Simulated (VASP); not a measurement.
# In3As (Pm-3m) in VASP: further runs

Runs on In3As. Level: LDA. Tasks: relaxation of cell and atoms, single point.

All numbers are computed with VASP 6.6.1; they aren't measurements. Logs are shortened: lines on timing, memory, paths and dates and some standing lists are left out, and cuts for length are marked.

## 1. The cell of the first run

Symmetry: Pm-3m, No. 221, cubic system. Conventional cell: a = 5.100 Å, b = 5.100 Å, c = 5.100 Å, α = 90.00°, β = 90.00°, γ = 90.00°. Within 3.4 Å of As (site symmetry m-3m) lie 6 In at 2.55 Å. Within 3.4 Å of In (site symmetry 4/mmm) lie 2 As at 2.55 Å.

## 2. Relaxation of cell and atoms, LDA

The input, INCAR:

```
SYSTEM = In3As
PREC = Accurate
ENCUT = 500
EDIFF = 1E-7
ISMEAR = 0
SIGMA = 0.01
LREAL = .False.
LASPH = .True.
NELM = 120
ALGO = Normal
ISIF = 3
LWAVE = .False.
LCHARG = .False.
IBRION = 2
NSW = 80
EDIFFG = -0.02
GGA_COMPAT = .False.
NELMIN = 4
```

The input, KPOINTS:

```
Automatic mesh
0
Gamma
  4 4 4
  0 0 0
```

The input, POSCAR:

```
In3As
1.0
    5.1000000000      0.0000000000      0.0000000000
    0.0000000000      5.1000000000      0.0000000000
    0.0000000000      0.0000000000      5.1000000000
As In
1 3
Direct
    0.0000000000      0.0000000000      0.0000000000
    0.5000000000      0.0000000000      0.0000000000
    0.0000000000      0.0000000000      0.5000000000
    0.0000000000      0.5000000000      0.0000000000
```

Potentials or basis: VASP PAW LDA potentials, release 64 (As, In_d).

Command:

```sh
> cat potpaw_LDA.64/As/POTCAR potpaw_LDA.64/In_d/POTCAR > POTCAR
> mpirun -np 1 vasp_std > vasp.out
```

OUTCAR:

```text
SYSTEM = In3As
   PREC = Accurate
   ENCUT = 500
   EDIFF = 1E-7
   ISMEAR = 0
   LREAL = .False.
   LASPH = .True.
   NELM = 120
   ISIF = 3
   IBRION = 2
   NSW = 80
   EDIFFG = -0.02
   NELMIN = 4

 ion  position               nearest neighbor table
   1  0.000  0.000  0.000-   2 2.55   3 2.55   4 2.55   3 2.55   4 2.55   2 2.55
   2  0.500  0.000  0.000-   1 2.55   1 2.55   4 3.61   3 3.61   4 3.61   3 3.61   3 3.61   4 3.61
                             3 3.61   4 3.61
   3  0.000  0.000  0.500-   1 2.55   1 2.55   4 3.61   2 3.61   2 3.61   4 3.61   4 3.61   4 3.61
                             2 3.61   2 3.61
   4  0.000  0.500  0.000-   1 2.55   1 2.55   3 3.61   3 3.61   2 3.61   2 3.61   3 3.61   3 3.61
                             2 3.61   2 3.61

  LATTYP: Found a simple cubic cell.
 ALAT       =     5.1000000000

  Lattice vectors:

 A1 = (   5.1000000000,   0.0000000000,   0.0000000000)
 A2 = (   0.0000000000,   5.1000000000,   0.0000000000)
 A3 = (   0.0000000000,   0.0000000000,   5.1000000000)

Analysis of symmetry for initial positions (statically):
=====================================================================
 Subroutine PRICEL returns:
 Original cell was already a primitive cell.

 Routine SETGRP: Setting up the symmetry group for a
 simple cubic supercell.

 Subroutine GETGRP returns: Found 48 space group operations
 (whereof 48 operations were pure point group operations)
 out of a pool of 48 trial point group operations.

The static configuration has the point symmetry O_h .

Analysis of symmetry for dynamics (positions and initial velocities):
=====================================================================
 Subroutine PRICEL returns:
 Original cell was already a primitive cell.

 Routine SETGRP: Setting up the symmetry group for a
 simple cubic supercell.

 Subroutine GETGRP returns: Found 48 space group operations
 (whereof 48 operations were pure point group operations)
 out of a pool of 48 trial point group operations.

The dynamic configuration has the point symmetry O_h .

 Subroutine INISYM returns: Found 48 space group operations
 (whereof 48 operations are pure point group operations),
 and found     1 'primitive' translations

----------------------------------------------------------------------------------------

                                     Primitive cell

  volume of cell :     132.6510

  direct lattice vectors                    reciprocal lattice vectors
     5.100000000  0.000000000  0.000000000     0.196078431  0.000000000  0.000000000
     0.000000000  5.100000000  0.000000000     0.000000000  0.196078431  0.000000000
[... 67 lines left out ...]
   ICHARG =      2    charge: 1-file 2-atom 10-const
   ISPIN  =      1    spin polarized calculation?
   LNONCOLLINEAR =      F non collinear calculations
   LSORBIT =      F    spin-orbit coupling
   LASPH  =      T    aspherical Exc in radial PAW
   ENCUT  =  500.0 eV  36.75 Ry    6.06 a.u.   9.30  9.30  9.30*2*pi/ulx,y,z
   NELM   =    120;   NELMIN=  4; NELMDL= -5     # of ELM steps
   EDIFF  = 0.1E-06   stopping-criterion for ELM
   LREAL  =      F    real-space projection
   EDIFFG = -.2E-01   stopping-criterion for IOM
   NSW    =     80    number of steps for IOM
   IBRION =      2    ionic relax: 0-MD 1-quasi-New 2-CG
   NFREE  =      1    steps in history (QN), initial steepest desc. (CG)
   ISIF   =      3    stress and relaxation
   ISYM   =      2    0-nonsym 1-usesym 2-fastsym
   POTIM  = 0.5000    time-step for ionic-motion
   TEBEG  =    0.0;   TEEND  =   0.0 temperature during run
   PSTRESS=    0.0 pullay stress
   NELECT =      44.0000    total number of electrons
   NUPDOWN=      -1.0000    fix difference up-down
   EMIN   =  10.00;   EMAX   =-10.00  energy-range for DOS
   EFERMI =   0.00;   METHOD = LEGACY
   ISMEAR =     0;   SIGMA  =   0.01  broadening in eV -4-tet -1-fermi 0-gaus
   EFERMI_NEDOS =   21; number of points for ismear=-14 and -15
   IALGO  =     38    algorithm
   IMIX   =      4    mixing-type and parameters
     AMIX     =   0.40;   BMIX     =  1.00
     AMIX_MAG =   1.60;   BMIX_MAG =  1.00
  volume/ion in A,a.u.               =      33.16       223.79
  Fermi-wavevector in a.u.,A,eV,Ry     =   1.133241  2.141515 17.473075  1.284235
  Thomas-Fermi vector in A             =   2.269943
   LORBIT       =      0    0 simple, 1 ext, 2 COOP (PROOUT), +10 PAW based schemes
   GGA     = CA    functional components
   LHFCALC =     F    Hartree Fock is set to
   AEXX    =    0.0000 exact exchange contribution
   IVDW    =     0    specifies the selected vdW correction
   LEPSILON=     F    determine dielectric tensor
   LRPA    =     F    only Hartree local field effects (RPA)
 conjugate gradient relaxation of ions
 non-spin polarized calculation
 Gauss-broadening in eV      SIGMA  =   0.01
  energy-cutoff  :      500.00
  volume of cell :      132.65
 maximum number of plane-waves:      3407
 NGX is ok and might be reduce to    40

--------------------------------------- Ionic step        1  -------------------------------------------

 number of electron      43.9999974 magnetization

 Free energy of the ion-electron system (eV)
  ---------------------------------------------------
  ext. energy  EPLUGINS =         0.00000000
  ---------------------------------------------------
  free energy    TOTEN  =       -11.59591190 eV

  energy without entropy =      -11.59485405  energy(sigma->0) =      -11.59538297

------------------------ aborting loop because EDIFF is reached ----------------------------------------

  FORCE on cell =-STRESS in cart. coord.  units (eV):
  Direction    XX          YY          ZZ          XY          YZ          ZX
  --------------------------------------------------------------------------------------
  -------------------------------------------------------------------------------------
  Total        7.7432997      7.7432997      7.7432997      0.0000000     -0.0000000      0.0000000
  in kB       93.5246563     93.5246563     93.5246563      0.0000000     -0.0000000      0.0000000
  external PRESSURE =      93.5246563 kB  Pullay stress =       0.0000000 kB
[... 63 lines left out ...]
--------------------------------------- Ionic step        3  -------------------------------------------

 number of electron      43.9999980 magnetization

 Free energy of the ion-electron system (eV)
  ---------------------------------------------------
  ext. energy  EPLUGINS =         0.00000000
  ---------------------------------------------------
  free energy    TOTEN  =       -12.52539966 eV

  energy without entropy =      -12.52539966  energy(sigma->0) =      -12.52539966

 E-fermi :   2.1090     XC(G=0):  -7.7355

 val. band max:        2.0731557475   @ k =   0.5000   0.2500   0.2500
 cond. band min:       2.1449359935   @ k =   0.5000   0.5000   0.2500
 fundamental gap:      0.0717802460
 Fermi energy:         2.1090458103

 k-point     1 :       0.0000    0.0000    0.0000
  band No.  band energies     occupation
      1     -12.4196      2.00000
      2     -12.1124      2.00000
      3     -12.1124      2.00000
      4     -12.1011      2.00000
      5     -12.1011      2.00000
      6     -12.1011      2.00000
[... 310 lines left out ...]
  FREE ENERGIE OF THE ION-ELECTRON SYSTEM (eV)
  ---------------------------------------------------
  free  energy   TOTEN  =       -12.5253996645 eV

  energy  without entropy=      -12.5253996591  energy(sigma->0) =      -12.52539966

 reached required accuracy - stopping structural energy minimisation
```

OSZICAR:

```text
N       E                     dE             d eps       ncg     rms          rms(c)
DAV:   1     0.381207175885E+03    0.38121E+03   -0.21055E+04   520   0.192E+03
DAV:   2     0.247635012683E+02   -0.35644E+03   -0.35333E+03   520   0.449E+02
DAV:   3    -0.108206762159E+02   -0.35584E+02   -0.34960E+02   624   0.172E+02
[... 31 lines left out ...]
DAV:   4    -0.125254824622E+02    0.30630E-03   -0.66868E-04   542   0.183E-01    0.109E-01
DAV:   5    -0.125254034823E+02    0.78980E-04   -0.10378E-04   780   0.112E-01    0.361E-02
DAV:   6    -0.125254002627E+02    0.32196E-05   -0.12895E-05   662   0.284E-02    0.752E-03
DAV:   7    -0.125253996315E+02    0.63120E-06   -0.23999E-06   558   0.116E-02    0.332E-03
DAV:   8    -0.125253996645E+02   -0.33008E-07   -0.48759E-07   392   0.576E-03
   3 F= -.12525400E+02 E0= -.12525400E+02  d E =-.929488E+00
```

It took 96 s on 1 thread of Intel Xeon (Emerald Rapids), shared host; peak memory 0.21 GiB.

Results:

| Quantity | Value |
| --- | --- |
| Free energy | -12.5254 eV |
| Relaxed volume | 42.87 Å³/atom |
| Relaxed cell | a = 5.556 Å, b = 5.556 Å, c = 5.556 Å, α = 90.00°, β = 90.00°, γ = 90.00° |
| Space group after relaxing (to 0.1 Å) | Pm-3m (No. 221) |
| Energy gained by relaxing | 232.4 meV/atom |
| Ionic steps | 3 |
| Pressure after relaxing | 0.1 GPa |
| Band gap on the k mesh | zero (bands 22 and 23 overlap by 1.73 eV) |

The path:
```
step  energy change (eV)  largest force (eV/Å)  pressure (GPa)  volume (Å³)
   1              0.0000                0.0000            9.35       132.65
   2             -0.9285                0.0000           -0.22       173.39
   3             -0.9295                0.0000            0.06       171.47
```

Final structure:
```xyz
4
Lattice="5.5555 0.0000 0.0000 0.0000 5.5555 0.0000 0.0000 0.0000 5.5555" Properties=species:S:1:pos:R:3 pbc="T T T"
As    0.0000    0.0000    0.0000
In    2.7778    0.0000    0.0000
In    0.0000    0.0000    2.7778
In    0.0000    2.7778    0.0000
```

Caveat: the volume moved by over 15 % at a fixed basis, so the end points are rough; spin-orbit coupling is left out, which moves the levels of the heavy elements.

## 3. Single point, LDA

This run uses another cell than the first one, of 42.75 Å³/atom.

The input, INCAR:

```
  ALGO = Normal
  EDIFF = 1E-6
  ENCUT = 500
  GGA_COMPAT = False
  ISIF = 2
  ISMEAR = 0
  LASPH = True
  LCHARG = False
  LREAL = False
  LWAVE = False
  NBANDS = 30
  NELM = 120
  PREC = Accurate
  SIGMA = 0.01
```

The input, KPOINTS:

```
k-points
0
Gamma
  4 4 4
```

The input, POSCAR:

```
In3As
1.0
    5.5503915695      0.0000000000      0.0000000000
    0.0000000000      5.5503915695      0.0000000000
    0.0000000000      0.0000000000      5.5503915695
As In
1 3
Direct
    0.0000000000      0.0000000000      0.0000000000
    0.5000000000      0.0000000000      0.0000000000
    0.0000000000      0.0000000000      0.5000000000
    0.0000000000      0.5000000000      0.0000000000
```

Potentials or basis: VASP PAW LDA potentials, release 64 (As, In_d).

Command:

```sh
> cat potpaw_LDA.64/As/POTCAR potpaw_LDA.64/In_d/POTCAR > POTCAR
> mpirun -np 1 vasp_std > vasp.out
```

OUTCAR:

```text
EDIFF = 1E-6
   ENCUT = 500
   ISIF = 2
   ISMEAR = 0
   LASPH = True
   LREAL = False
   NELM = 120
   PREC = Accurate

 ion  position               nearest neighbor table
   1  0.000  0.000  0.000-   2 2.78   3 2.78   4 2.78   3 2.78   4 2.78   2 2.78
   2  0.500  0.000  0.000-   1 2.78   1 2.78   4 3.92   3 3.92   4 3.92   3 3.92   3 3.92   4 3.92
                             3 3.92   4 3.92
   3  0.000  0.000  0.500-   1 2.78   1 2.78   4 3.92   2 3.92   2 3.92   4 3.92   4 3.92   4 3.92
                             2 3.92   2 3.92
   4  0.000  0.500  0.000-   1 2.78   1 2.78   3 3.92   3 3.92   2 3.92   2 3.92   3 3.92   3 3.92
                             2 3.92   2 3.92

  LATTYP: Found a simple cubic cell.
 ALAT       =     5.5503915695

  Lattice vectors:

 A1 = (   5.5503915695,   0.0000000000,   0.0000000000)
 A2 = (   0.0000000000,   5.5503915695,   0.0000000000)
 A3 = (   0.0000000000,   0.0000000000,   5.5503915695)

Analysis of symmetry for initial positions (statically):
=====================================================================
 Subroutine PRICEL returns:
 Original cell was already a primitive cell.

 Routine SETGRP: Setting up the symmetry group for a
[... 158 lines left out ...]

 val. band max:        2.0860580047   @ k =   0.5000   0.2500   0.2500
 cond. band min:       2.1584348833   @ k =   0.5000   0.5000   0.2500
 fundamental gap:      0.0723768786
 Fermi energy:         2.1222466504

 k-point     1 :       0.0000    0.0000    0.0000
  band No.  band energies     occupation
      1     -12.4062      2.00000
      2     -12.0939      2.00000
      3     -12.0939      2.00000
      4     -12.0829      2.00000
      5     -12.0829      2.00000
      6     -12.0829      2.00000
[... 319 lines left out ...]
     29       5.9831      0.00000
     30       7.7685      0.00000

------------------------ aborting loop because EDIFF is reached ----------------------------------------

  FORCE on cell =-STRESS in cart. coord.  units (eV):
  Direction    XX          YY          ZZ          XY          YZ          ZX
  --------------------------------------------------------------------------------------
  -------------------------------------------------------------------------------------
  Total        0.1024387      0.1024387      0.1024387     -0.0000000      0.0000000      0.0000000
  in kB        0.9598513      0.9598513      0.9598513     -0.0000000      0.0000000      0.0000000
  external PRESSURE =       0.9598513 kB  Pullay stress =       0.0000000 kB

 VOLUME and BASIS-vectors are now :
 -----------------------------------------------------------------------------
  energy-cutoff  :      500.00
  volume of cell :      170.99
      direct lattice vectors                 reciprocal lattice vectors
     5.550391570  0.000000000  0.000000000     0.180167469  0.000000000  0.000000000
     0.000000000  5.550391570  0.000000000     0.000000000  0.180167469  0.000000000
     0.000000000  0.000000000  5.550391570     0.000000000  0.000000000  0.180167469

 POSITION                                       TOTAL-FORCE (eV/Angst)
 -----------------------------------------------------------------------------------
      0.00000      0.00000      0.00000         0.000000      0.000000      0.000000
      2.77520      0.00000      0.00000         0.000000      0.000000      0.000000
      0.00000      0.00000      2.77520         0.000000      0.000000      0.000000
      0.00000      2.77520      0.00000         0.000000      0.000000      0.000000
 -----------------------------------------------------------------------------------
    total drift:                               -0.000000     -0.000000     -0.000000

  FREE ENERGIE OF THE ION-ELECTRON SYSTEM (eV)
  ---------------------------------------------------
  free  energy   TOTEN  =       -12.5286478025 eV

  energy  without entropy=      -12.5286477982  energy(sigma->0) =      -12.52864780
```

stdout:

```text
POSCAR found type information on POSCAR AsIn
 POSCAR found :  2 types and       4 ions
 scaLAPACK will be used
 LDA part: xc-table for (Slater(with rela. corr.)+CA(PZ))
 , standard interpolation
 POSCAR, INCAR and KPOINTS ok, starting setup
 FFT: planning ... GRIDC
 FFT: planning ... GRID_SOFT
 FFT: planning ... GRID
 WAVECAR not read
 entering main loop
```

Wall time 40 s (1 thread of Intel Xeon 8481C, shared host); peak memory 0.21 GiB.

What came out:

```yaml
Free_energy: -12.5286 eV
Pressure: 0.1 GPa
Band_gap_on_the_k_mesh: zero (bands 22 and 23 overlap by 1.74 eV)
```

Levels at points of the mesh, in eV from the Fermi level:
| k point | band 20 | band 21 | band 22 | band 23 | band 24 | band 25 |
| --- | --- | --- | --- | --- | --- | --- |
| (0.00, 0.00, 0.00) | -3.31 | -3.27 | -3.27 | 2.62 | 2.62 | 2.62 |
| (0.50, 0.00, 0.00) | -3.07 | -3.07 | 1.37 | 1.51 | 1.51 | 1.95 |
| (0.50, 0.50, 0.00) | -2.82 | -0.88 | 1.70 | 1.70 | 1.89 | 1.89 |
| (0.50, 0.50, 0.50) | -0.65 | -0.65 | -0.65 | 2.39 | 2.39 | 2.39 |

Caveat: spin-orbit coupling is left out, which moves the levels of the heavy elements.

The gap in the log of VASP goes by the Fermi energy; the results here count the filled bands.